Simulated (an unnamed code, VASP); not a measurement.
## C: VASP beside the unnamed code

INCAR

```
SYSTEM = C
PREC = Accurate
ENCUT = 600
EDIFF = 1E-6
ISMEAR = 0
SIGMA = 0.1
LREAL = .False.
LASPH = .True.
NELM = 80
ALGO = Normal
ISIF = 3
LWAVE = .False.
LCHARG = .False.
GGA = PE
IBRION = 2
NSW = 80
EDIFFG = -0.01
```

Contents of KPOINTS:

```
Automatic mesh
0
Gamma
  18 18 6
  0 0 0
```

File POSCAR:

```
C
1.0
    1.2280479700     -2.1270618200      0.0000000000
    1.2280479700      2.1270618200      0.0000000000
    0.0000000000      0.0000000000      7.1732677600
C
4
Direct
    0.0833794600      0.9166205400      0.7531376000
    0.5833794600      0.4166205400      0.2468624000
    0.9166205400      0.0833794600      0.2468624000
    0.4166205400      0.5833794600      0.7531376000
```

Input for the unnamed code:

```yaml
crystal:
  lattice:
    - [1.22804797, -2.12706182, 0.0]
    - [1.22804797, 2.12706182, 0.0]
    - [0.0, 0.0, 7.17326776]
  atoms:
    - { symbol: C, position: [0.08337946, 0.91662054, 0.7531376] }
    - { symbol: C, position: [0.58337946, 0.41662054, 0.2468624] }
    - { symbol: C, position: [0.91662054, 0.08337946, 0.2468624] }
    - { symbol: C, position: [0.41662054, 0.58337946, 0.7531376] }
basis:
  ecutwfc: 420
kpoints:
  mp_grid: { grid: [18, 18, 6] }
hamiltonian:
  xc: pbe
scf:
  occupations: { method: gaussian, width: 0.1 }
output:
  forces: true
  stress: true
  eigenvalues: true
relax:
  adjacent_minimum: "off"
  f_tol: 0.01
  max_steps: 60
  cell: { stress_tol: 0.05 }
```

Alike in both runs: task relaxation of cell and atoms; functional PBE; k mesh 18 × 18 × 6; occupations gaussian, width 0.1 eV; no spin polarisation.

|  | VASP | unnamed code |
| --- | --- | --- |
| version | VASP 6.6.1 | unnamed code |
| potentials or method | VASP PAW PBE potentials, release 64 (C), cutoff 600 eV | scalar-relativistic, plane waves, PAW |
| valence electrons in the cell | 16 | 16 |

```tsv
	VASP	unnamed code	unnamed code less VASP
gap on the k mesh at the Fermi level, each at its own relaxed structure (eV)	none	none	-
relaxed volume (Å³/atom)	10.82	11.23	+0.414
relaxed cell length with the largest relative difference (Å)	8.208	8.529	+0.3203
```

A gap of «none» marks a metal or a gap that the smearing closes.

Noted on VASP's run: the volume moved by over 15 %.

How long it took:

- unnamed code: 269 s of wall time on 1 thread of an Arm Neoverse V1, started by `dft run input.yaml --threads 1 --pin off --max-ram 2560MiB --backend cpu --events-out ev --progress --plain --runs-dir out`.

Each run was timed once on a shared host, so it is rough. The unnamed code's time covers its whole relaxation, of 24 steps. The unnamed code was a development build. These times show the scale of the cost.
